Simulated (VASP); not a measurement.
Here is a VASP 6.6.1 calculation.

Contents of INCAR:

```
SYSTEM = Cr
PREC = Accurate ; ENCUT = 520
EDIFF = 1E-6 ; ISMEAR = -1
SIGMA = 0.1 ; LREAL = .False.
LASPH = .True. ; NELM = 80
ALGO = Normal ; ISIF = 2
LWAVE = .False. ; LCHARG = .False.
GGA = B5 ; ALDAX = 1.0
AGGAX = 1.0 ; AGGAC = 1.0
ALDAC = 0.0 ; NBANDS = 12
```

File KPOINTS:

```
regular mesh
0
Gamma
  25 25 25
  0 0 0
```

POSCAR

```
Cr
1.0
   -1.4202015527      1.4202015527      1.4202015527
    1.4202015527     -1.4202015527      1.4202015527
    1.4202015527      1.4202015527     -1.4202015527
Cr
1
Direct
    0.0000000000      0.0000000000      0.0000000000
```

Potentials or basis: VASP PAW PBE potentials, release 64 (Cr_pv).

Launch:

```bash
$ cat potpaw_PBE.64/Cr_pv/POTCAR > POTCAR
$ mpirun -np 1 vasp_std > vasp.out
```

Q: Predict the pressure.

A: 10.3 GPa.

Q: Estimate the band gap on the k mesh.

A: Zero (band 6 reaches 13.94 eV, above the bottom of band 7 at 10.59 eV).

Caveat: the PAW data sets were made with another functional, which shifts forces and pressure a little; the run has no spin polarisation. Spin polarisation is off, so any magnetic state and its effect on volume and gap are missing.

Time and hardware: the BLYP single point behind this took 19 s of wall time on one MPI rank of Intel Xeon 6975P-C (Granite Rapids). The host was shared, so the time is rough.
